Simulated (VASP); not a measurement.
Input of a VASP 6.6.1 run:

POSCAR

```
HfTl2PbS4
1.0
    0.0390070000      8.2865400000     -0.0308960000
    7.8376150000     -4.1065910000      0.0745780000
    2.2005800000      0.0342920000     -6.3201130000
Tl Pb Hf S
4 2 2 8
Direct
    0.6303930000      0.5140550000      0.7714950000
    0.1422020000      0.5167340000      0.7471550000
    0.3627520000      0.4758230000      0.2028320000
    0.8413600000      0.5059460000      0.2561440000
    0.6082930000      0.0064060000      0.7304270000
    0.3557360000      0.9934510000      0.2465090000
    0.0968530000      0.9766970000      0.7455460000
    0.8741300000      0.9873860000      0.2236550000
    0.1700050000      0.1450360000      0.0064440000
    0.9604570000      0.8161520000      0.4664380000
    0.8399150000      0.8227000000      0.0072530000
    0.9963090000      0.2075740000      0.4841220000
    0.4017100000      0.2151450000      0.5224790000
    0.2094590000      0.7971330000      0.9291730000
    0.5980690000      0.8188930000      0.4766370000
    0.7716440000      0.2157810000      0.0719780000
```

Contents of INCAR.step1:

```
PREC = Accurate
ENCUT = 550
ISMEAR = -1
SIGMA = 0.1
LREAL = False
LASPH = True
NELM = 120
NBANDS = 88
GGA = PE
ALGO = Normal
EDIFF = 1E-5
LWAVE = True
LCHARG = False
GGA_COMPAT = False
```

File INCAR.step2:

```
PREC = Accurate
ENCUT = 550
EDIFF = 1E-6
ISMEAR = -1
SIGMA = 0.1
LREAL = False
LASPH = True
NELM = 120
ALGO = Normal
ISIF = 2
LWAVE = False
LCHARG = True
METAGGA = R2SCAN
LMIXTAU = True
LELF = True
LVHAR = True
NBANDS = 88
ISTART = 1
GGA_COMPAT = False
```

The input KPOINTS:

```
Automatic mesh
0
Gamma
  3 3 3
  0 0.5 0.5
```

Potentials or basis: VASP PAW PBE potentials, release 64 (Tl_d, Pb_d, Hf_pv, S).

Launch:

```sh
$ cat potpaw_PBE.64/Tl_d/POTCAR potpaw_PBE.64/Pb_d/POTCAR potpaw_PBE.64/Hf_pv/POTCAR potpaw_PBE.64/S/POTCAR > POTCAR
$ cp INCAR.step1 INCAR
$ mpirun -np 1 vasp_std > vasp.out
$ cp INCAR.step2 INCAR
$ mpirun -np 1 vasp_std > vasp.out
```

Question: Estimate the band gap on the k mesh.

Answer: 1.40 eV (least direct gap 1.78 eV).

Question: Predict the pressure.

Answer: 5.8 GPa.

Question: What does it give for the largest force?

Answer: 4.994 eV/Å.

Forces on the atoms (eV/Å):
```
Tl  -0.253 -0.085  0.063
Tl  -0.736 -0.045  0.211
Tl  -0.110 -0.392 -0.268
Tl  -0.587  0.552 -0.527
Pb   0.892  0.374  0.105
Pb   0.133  0.406 -0.189
Hf   1.871 -0.771  3.052
Hf   4.129 -2.578 -0.032
S    2.594  1.566  1.077
S   -1.201  3.616 -3.228
S   -3.759 -2.880  0.967
S   -0.103 -0.056 -0.402
S   -0.059  1.217  0.125
S   -1.162  1.988 -1.175
S   -1.586 -2.164 -0.767
S   -0.063 -0.747  0.988
```

Caveat: the cell stands under pressure; the PAW data sets were made with another functional, which shifts forces and pressure a little; spin-orbit coupling is left out, which moves the levels of the heavy elements; a shifted mesh leaves out Γ, where band edges can lie. A k mesh can miss the band edges.

The r2SCAN single point behind this (16 atoms in its input) took 34 min (wall time) on one MPI rank of Intel Xeon Platinum 8488C (Sapphire Rapids). The host was shared with other jobs.
